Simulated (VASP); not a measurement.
Here is a VASP 6.6.1 calculation.

The input POSCAR:

```
Te2Mo
1.0
    3.5613614769      0.0000000000      0.0000000000
   -1.7806807384      3.0842295110      0.0000000000
    0.0000000000      0.0000000000     31.5341825584
Mo Te
1 2
Direct
    0.3333333333      0.6666666667      0.2854045759
    0.6666666667      0.3333333333      0.3421377290
    0.6666666667      0.3333333333      0.2286714228
```

The input INCAR.step1:

```
  PREC = Accurate
  ENCUT = 520
  EDIFF = 1E-5
  ISMEAR = 0
  SIGMA = 0.01
  LREAL = F
  LASPH = T
  NELM = 80
  ALGO = Normal
  ISIF = 2
  LWAVE = T
  LDIPOL = T
  IDIPOL = 3
  DIPOL = 0.5 0.5 0.285
  GGA = PE
  NBANDS = 20
```

File INCAR.step2:

```
  PREC = Accurate
  ENCUT = 520
  EDIFF = 1E-6
  ISMEAR = 0
  SIGMA = 0.01
  LREAL = F
  LASPH = T
  NELM = 80
  ALGO = Normal
  ISIF = 2
  LWAVE = F
  LCHARG = T
  LDIPOL = T
  IDIPOL = 3
  DIPOL = 0.5 0.5 0.285
  GGA = PE
  LHFCALC = T
  AEXX = 0.1
  PRECFOCK = Normal
  LELF = T
  LVHAR = T
  LVACPOTAV = T
  ISTART = 1
  NBANDS = 20
```

Contents of KPOINTS:

```
Automatic mesh
0
Gamma
  6 6 1
```

Potentials or basis: VASP PAW PBE potentials, release 64 (Mo_sv, Te).

Launch:

```console
$ cat potpaw_PBE.64/Mo_sv/POTCAR potpaw_PBE.64/Te/POTCAR > POTCAR
$ cp INCAR.step1 INCAR
$ mpirun -np 1 vasp_std > vasp.out
$ cp INCAR.step2 INCAR
$ mpirun -np 1 vasp_std > vasp.out
```

Q: Estimate the ionisation potential of the upper face.

A: 5.18 eV.

Q: Estimate the largest force.

A: 0.028 eV/Å.

Forces on the atoms (eV/Å):
```
Mo   0.000  0.000  0.000
Te   0.000  0.000  0.028
Te   0.000  0.000 -0.028
```

Caveat: the PAW data sets were made with another functional, which shifts forces and pressure a little.

The VASP run behind this (3 atoms in its input) took 25 min of wall time on one MPI rank of virtual AMD Turin. The host was shared, so the time is rough.
